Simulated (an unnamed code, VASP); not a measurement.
**SiC in VASP and in the unnamed code**

```
C Si
1.0
     3.09177    0.00000    0.00000
    -1.54588    2.67755    0.00000
     0.00000    0.00000   28.31488
C Si
6 6
Direct
  0.33333 0.66667 0.26488
  0.66667 0.33333 0.35448
  0.33333 0.66667 0.44408
  0.66667 0.33333 0.53368
  0.33333 0.66667 0.62328
  0.66667 0.33333 0.71288
  0.66667 0.33333 0.28712
  0.33333 0.66667 0.37672
  0.66667 0.33333 0.46632
  0.33333 0.66667 0.55592
  0.66667 0.33333 0.64552
  0.33333 0.66667 0.73512
```

Alike in both runs: task single point; functional PBE; k mesh 9 × 9 × 1; occupations gaussian, width 0.05 eV; no spin polarisation.

|  | VASP | unnamed code |
| --- | --- | --- |
| version | VASP 6.6.1 | unnamed code |
| potentials or method | VASP PAW PBE potentials, release 64 (C, Si) | scalar-relativistic, plane waves, PAW |
| plane-wave cutoff (eV) | 640 | 420 |
| valence electrons in the cell | 48 | 48 |

|  | VASP | unnamed code | unnamed code less VASP |
| --- | --- | --- | --- |
| gap on the k mesh at the Fermi level (eV) | none | none | - |
| rms of the force components (eV/Å) | 0.626 | 0.629 | +0.0029 |

A gap of «none» marks a metal or a gap that the smearing closes.

Cost of the runs:

|  | VASP | unnamed code |
| --- | --- | --- |
| wall time | not given | 12 s |
| run on | 4 cores (one MPI rank each) | 1 thread |
| processor | Intel Xeon 6975P-C (Granite Rapids) | Intel Xeon Platinum 8488C (Sapphire Rapids) |
| launch command | `mpirun -np 4 vasp_std > vasp.out` | `dft run input.yaml --threads 1 --pin off --max-ram 2560MiB --backend cpu --events-out ev --progress --plain --runs-dir out` |

Each time is that of a single run on a host shared with other jobs, which can slow it. A run may also have computed things that aren't shown. The unnamed code was a development build. These times show the scale of the cost.
